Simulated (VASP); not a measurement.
# ScSi11O24 (a cell with a defect) in VASP: settings compared, part 2 of 2

VASP 6.6.1. The steps go on from the part before.

## 3. Single point, LDA, collinear spin

Contents of INCAR:

```
SYSTEM = ScSi11O24
PREC = Accurate
ENCUT = 520
EDIFF = 1E-6
ISMEAR = -1
SIGMA = 0.01
LREAL = Auto
LASPH = .True.
NELM = 200
ALGO = Normal
ISIF = 2
LWAVE = .False.
LCHARG = .False.
ISPIN = 2
MAGMOM = 0 0 0 0 0 0 0 0 0 0 0 0.11 0.02 0.04 0.04 0.03 0.3 0.21 0.03 0.04 0.05 0.06 0.01 0.01 0.05 0.02 0.22 0.04 0.03 0.05 0.07 0.18 0.01 0.04 0.06 -0.02
LORBIT = 11
NUPDOWN = 2.0
LMAXMIX = 4
NBANDS = 128
NELECT = 198.0
GGA_COMPAT = .False.
```

Contents of KPOINTS:

```
Automatic mesh
0
Gamma
  1 1 1
  0.25 0.25 0.25
```

Contents of POSCAR:

```
ScSi11O24
1.0
   -2.5104095144      4.3481568267      5.5092742089
    5.0208190287      0.0000000000      5.5092742089
    5.0208190287      8.6963136534      0.0000000000
Si O Sc
11 24 1
Direct
    0.3979202181      0.9031095737      0.0476367860
    0.9123617814      0.4236935843      0.2627279356
   -0.0074198918     -0.0104219368      0.2624745931
    0.5061870708      0.4937100698      0.0033634910
    0.0792609460      0.5642851287      0.4493096689
    0.5895119853      0.0648799772      0.2037058089
    0.4001667705      0.9801751420      0.5377184059
    0.9046238068      0.4299582707      0.7799937865
    0.0044950544      0.0059478961      0.7675973747
    0.1121267733      0.5687595325      0.9306757976
    0.6044059646      0.0666853479      0.7233936244
    0.0544279013      0.4848321820      0.3247479199
    0.5478098349      0.9513730931      0.1090971756
    0.0538626445      0.8011459072      0.3927728117
    0.5768644431      0.2942518602      0.1208372278
    0.1735583169      0.0075228098      0.1161360835
    0.6923824497      0.5305114537      0.3399171498
    0.2942981081      0.4584458755      0.4764249084
    0.8085060622      0.9617109176      0.2256725829
    0.4223738654      0.6676803137      0.0874181824
    0.9343803785      0.1876818051      0.3176277441
    0.4267074504      0.0551332829      0.3612843735
    0.9589343673      0.4997359108      0.0863988885
    0.0794506980      0.4908708240      0.8084602116
    0.5573784582      1.0477203955      0.5812753503
    0.0815300296      0.8064618354      0.8840957270
    0.5819373724      0.2978636657      0.7015723439
    0.1743488284      0.0641858965      0.6193137629
    0.6923187183      0.5400843728      0.8656912369
    0.3356590993      0.4709989249      0.9465286247
    0.8317459512      0.9595402039      0.7255998766
    0.4454863423      0.7443541803      0.5851219208
    0.9262388765      0.1929106711      0.8384415946
    0.4465266040     -0.0168736271      0.8700158249
    0.9167347506      0.5079475397      0.6042875812
    0.4998984293      0.5018185404      0.5346008551
```

Potentials or basis: VASP PAW LDA potentials, release 64 (Si, O, Sc_sv).

Launch:

```
$ cat potpaw_LDA.64/Si/POTCAR potpaw_LDA.64/O/POTCAR potpaw_LDA.64/Sc_sv/POTCAR > POTCAR
$ mpirun -np 1 vasp_std > vasp.out
```

Wall time 6.1 min (1 thread of Oxide Virtual Turin-like, shared host); peak memory 0.47 GiB.

Results (log left out):

```
Free energy                                           : -310.0583 eV
Largest force                                         : 0.379 eV/Å
Net moment                                            : 2.00 μB per cell
Site moments                                          : Si -0.00, -0.01 (each value once); O +0.11, +0.02, +0.04, +0.03, +0.29, +0.20, +0.05, +0.06, +0.01, +0.22, +0.07, +0.18 (each value once); Sc -0.03 μB
Valence electrons inside the program's atomic spheres : Si 1.64, 1.65, 1.63, 1.61, 1.62, 1.66 (each value once); O 5.17, 5.20, 5.18, 5.19, 5.03, 5.06, 5.05, 5.08 (each value once); Sc 9.67
```

Forces in eV/Å, atoms in the order of the input:
```
Si  -0.039 -0.056  0.016
Si   0.172 -0.020 -0.034
Si   0.021  0.027 -0.008
Si  -0.008  0.044  0.002
Si  -0.092  0.011 -0.008
Si   0.016  0.000 -0.032
Si   0.008 -0.059  0.065
Si   0.009 -0.059 -0.002
Si   0.021  0.010 -0.041
Si  -0.023 -0.004  0.001
Si  -0.005 -0.057  0.044
O    0.229  0.029 -0.121
O    0.255 -0.072 -0.074
O   -0.179 -0.286 -0.154
O   -0.084 -0.187 -0.143
O   -0.089  0.288 -0.148
O   -0.182  0.296 -0.037
O    0.286 -0.040  0.017
O    0.257  0.025  0.172
O   -0.131 -0.266  0.182
O   -0.180 -0.266  0.112
O   -0.192  0.239  0.146
O   -0.113  0.194  0.180
O    0.283  0.029 -0.197
O    0.190  0.086 -0.259
O   -0.160 -0.240 -0.120
O   -0.198 -0.170 -0.138
O   -0.140  0.269 -0.111
O   -0.162  0.187 -0.205
O    0.267  0.046  0.131
O    0.335  0.074  0.162
O    0.033 -0.208  0.098
O   -0.147 -0.301  0.161
O   -0.054  0.239  0.145
O   -0.124  0.261  0.172
Sc  -0.079 -0.060  0.024
```

Caveat: the k points lie up to 0.92 Å⁻¹ apart, too coarse for converged energies, forces and pressures; the cell carries a net charge on a neutralising background, which shifts energy and pressure; the cell is charged against a uniform background, so pressure and absolute levels hang on convention; the total moment is fixed, so each spin has its own Fermi level and the state may be an excited one.

## 4. Single point, PBE, collinear spin

Contents of INCAR:

```
PREC = Accurate
ENCUT = 520
EDIFF = 1E-6
ISMEAR = 0
SIGMA = 0.01
LREAL = Auto
LASPH = T
NELM = 200
ALGO = Normal
ISIF = 2
LWAVE = F
LCHARG = F
ISPIN = 2
MAGMOM = 0 0 0 0 0 0 0 0 0 0 0 0.07 0 0.01 0 0 0.19 0.15 0 0 0.01 0 0.01 0 0.05 0 0.1 0.03 0.01 0.01 0.02 0.13 0 0.01 0.03 -0.01
LORBIT = 11
NUPDOWN = 1.0
LMAXMIX = 4
GGA = PE
NBANDS = 128
GGA_COMPAT = F
```

KPOINTS is that of step 3.

Contents of POSCAR:

```
ScSi11O24
1.0
   -2.5104095144      4.3481568267      5.5092742089
    5.0208190287      0.0000000000      5.5092742089
    5.0208190287      8.6963136534      0.0000000000
Si O Sc
11 24 1
Direct
    0.3999777476      0.9060421186      0.0440964384
    0.9098848769      0.4304161222      0.2632695081
   -0.0061880212     -0.0056825323      0.2603698142
    0.5029376849      0.4931101895      0.0060329821
    0.0782488438      0.5684336622      0.4486840113
    0.5895803501      0.0638048012      0.2038752913
    0.3983284649      0.9706220709      0.5391463638
    0.9018726195      0.4321260491      0.7789328738
    0.0035702000      0.0054420255      0.7642620075
    0.1112780470      0.5714698718      0.9308865675
    0.6060607705      0.0660865437      0.7190144894
    0.0565520578      0.4873651345      0.3241025047
    0.5516359085      0.9547886741      0.1039823528
    0.0525709582      0.8060877814      0.3918164678
    0.5698616718      0.2954917251      0.1259940379
    0.1762613358      0.0098030644      0.1149123684
    0.6922952612      0.5386107752      0.3387916832
    0.2899754912      0.4612847497      0.4795051016
    0.8113283893      0.9666268783      0.2214176898
    0.4231505655      0.6705875300      0.0863348041
    0.9355846414      0.1932772198      0.3139356537
    0.4301868983      0.0404578141      0.3623516689
    0.9551802319      0.5086000315      0.0863801296
    0.0748514416      0.4913377735      0.8112369647
    0.5593663612      1.0352114527      0.5806933447
    0.0856085449      0.8088623531      0.8812360728
    0.5862902208      0.2960620834      0.6901821546
    0.1717043355      0.0653328693      0.6146143422
    0.6895035344      0.5360148624      0.8678103416
    0.3320947642      0.4695190265      0.9503007539
    0.8310205732      0.9537214500      0.7270922634
    0.4300819558      0.7369826981      0.6005423041
    0.9263920203      0.1943039461      0.8335018063
    0.4466242627     -0.0139345739      0.8671662306
    0.9128894787      0.5162829559      0.6037606688
    0.5003933653      0.5048717606      0.5308053913
```

Potentials or basis: VASP PAW PBE potentials, release 64 (Si, O, Sc_sv).

Launch:

```
$ cat potpaw_PBE.64/Si/POTCAR potpaw_PBE.64/O/POTCAR potpaw_PBE.64/Sc_sv/POTCAR > POTCAR
$ mpirun -np 1 vasp_std > vasp.out
```

Run time: 7.7 min. Hardware: 1 thread of Oxide Virtual Turin-like, shared host; peak memory 0.72 GiB.

Results (log left out):

```yaml
Free_energy: -283.3510 eV
Pressure: 1.9 GPa
Largest_force: 0.070 eV/Å
Net_moment: 1.00 μB per cell
Site_moments: Si -0.00; O +0.07, +0.00, +0.01, +0.19, +0.16, +0.05, +0.11, +0.03, +0.02, +0.13 (each value once); Sc -0.02 μB
Valence_electrons_inside_the_program's_atomic_spheres: Si 1.63, 1.64, 1.62, 1.60, 1.61, 1.65 (each value once); O 5.21, 5.24, 5.22, 5.25, 5.10, 5.12, 5.23, 5.13 (each value once); Sc 9.71
```

Forces on the atoms (eV/Å):
```
Si   0.000 -0.004 -0.005
Si  -0.038 -0.001  0.014
Si   0.015  0.006 -0.008
Si  -0.005  0.015  0.003
Si   0.011 -0.022 -0.018
Si  -0.007  0.007  0.001
Si   0.020 -0.038  0.046
Si   0.018 -0.006  0.000
Si   0.004  0.022  0.005
Si  -0.016 -0.013  0.010
Si  -0.049 -0.017 -0.038
O    0.002 -0.005 -0.008
O    0.011 -0.012 -0.007
O   -0.007 -0.011 -0.006
O   -0.007 -0.010 -0.007
O    0.002  0.010 -0.001
O    0.018 -0.033  0.021
O   -0.028 -0.001 -0.023
O    0.009  0.005  0.010
O    0.001 -0.008  0.005
O   -0.003 -0.009  0.012
O   -0.012  0.005  0.007
O   -0.002  0.019  0.000
O    0.003 -0.002 -0.006
O    0.010  0.012 -0.007
O   -0.004 -0.008 -0.008
O    0.025  0.060  0.025
O    0.001  0.003 -0.001
O    0.004  0.004 -0.007
O    0.012  0.007  0.002
O    0.001  0.003 -0.006
O    0.013  0.025 -0.011
O    0.000 -0.004 -0.003
O   -0.002  0.007  0.008
O   -0.015 -0.004  0.009
Sc   0.018 -0.006 -0.009
```

Stress tensor (GPa, compression positive):
```
 2.52 -0.96 -0.25
-0.96  1.43 -0.37
-0.25 -0.37  1.67
```

Caveat: the k points lie up to 0.92 Å⁻¹ apart, too coarse for converged energies, forces and pressures; the total moment is fixed, so each spin has its own Fermi level and the state may be an excited one.
